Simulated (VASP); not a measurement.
Wanted: the native input for a VASP 6.6.1 run.

```yaml
Task: single point
Functional: r2SCAN
Potentials_or_basis: VASP PAW PBE potentials, release 64 (Ag)
Cutoff: 520 eV
k_mesh: 11 × 11 × 1
Occupations: methfessel-paxton, width 0.1 eV
Spin: no spin polarisation
Dipole_correction: yes
Further_INCAR_settings: ALGO = Normal; EDIFF = 1e-06; NBANDS = 60
```

The system is Ag, a slab with vacuum.

```xyz
9
Lattice="2.9031 0.0000 0.0000 0.0000 2.9031 0.0000 0.0000 0.0000 32.4225" Properties=species:S:1:pos:R:3 pbc="T T T"
Ag    0.0000    0.0000    8.0000
Ag    1.4516    1.4516   10.0528
Ag    0.0000    0.0000   12.1056
Ag    1.4516    1.4516   14.1584
Ag    0.0000    0.0000   16.2113
Ag    1.4516    1.4516   18.2641
Ag    0.0000    0.0000   20.3169
Ag    1.4516    1.4516   22.3697
Ag    0.0000    0.0000   24.4225
```

These files were run (other wordings do the same):

POSCAR

```
Ag
1.0
    2.9031188840      0.0000000000      0.0000000000
    0.0000000000      2.9031188840      0.0000000000
    0.0000000000      0.0000000000     32.4225203950
Ag
9
Direct
    0.0000000000      0.0000000000      0.2467420763
    0.5000000000      0.5000000000      0.3100565572
    0.0000000000      0.0000000000      0.3733710381
    0.5000000000      0.5000000000      0.4366855191
    0.0000000000      0.0000000000      0.5000000000
    0.5000000000      0.5000000000      0.5633144809
    0.0000000000      0.0000000000      0.6266289619
    0.5000000000      0.5000000000      0.6899434428
    0.0000000000      0.0000000000      0.7532579237
```

INCAR.step1

```
  PREC = Accurate
  ENCUT = 520
  ISMEAR = 1
  SIGMA = 0.1
  LREAL = F
  LASPH = T
  NELM = 80
  LDIPOL = T
  IDIPOL = 3
  DIPOL = 0.5 0.5 0.500
  NBANDS = 60
  GGA = PE
  ALGO = Normal
  EDIFF = 1E-4
  LWAVE = T
  LCHARG = F
```

INCAR.step2

```
  PREC = Accurate
  ENCUT = 520
  EDIFF = 1E-6
  ISMEAR = 1
  SIGMA = 0.1
  LREAL = F
  LASPH = T
  NELM = 80
  ALGO = Normal
  ISIF = 2
  LWAVE = F
  LCHARG = F
  LDIPOL = T
  IDIPOL = 3
  DIPOL = 0.5 0.5 0.500
  METAGGA = R2SCAN
  LMIXTAU = T
  NBANDS = 60
  ISTART = 1
```

KPOINTS

```
regular mesh
0
Gamma
  11 11 1
```

Potentials or basis: VASP PAW PBE potentials, release 64 (Ag).

Run with:

```sh
$ cat potpaw_PBE.64/Ag/POTCAR > POTCAR
$ cp INCAR.step1 INCAR
$ mpirun -np 1 vasp_std > vasp.out
$ cp INCAR.step2 INCAR
$ mpirun -np 1 vasp_std > vasp.out
```

Results of the run:

```yaml
Largest_force: 0.152 eV/Å
Band_gap_on_the_k_mesh: zero (an odd number of electrons rules out a gap without spin polarisation)
```

Caveat: the PAW data sets were made with another functional, which shifts forces and pressure a little.

Wall time 42 min on 1 thread of Intel(R) Xeon(R) Platinum 8488C (Sapphire Rapids) (shared host), peak memory 0.51 GiB.
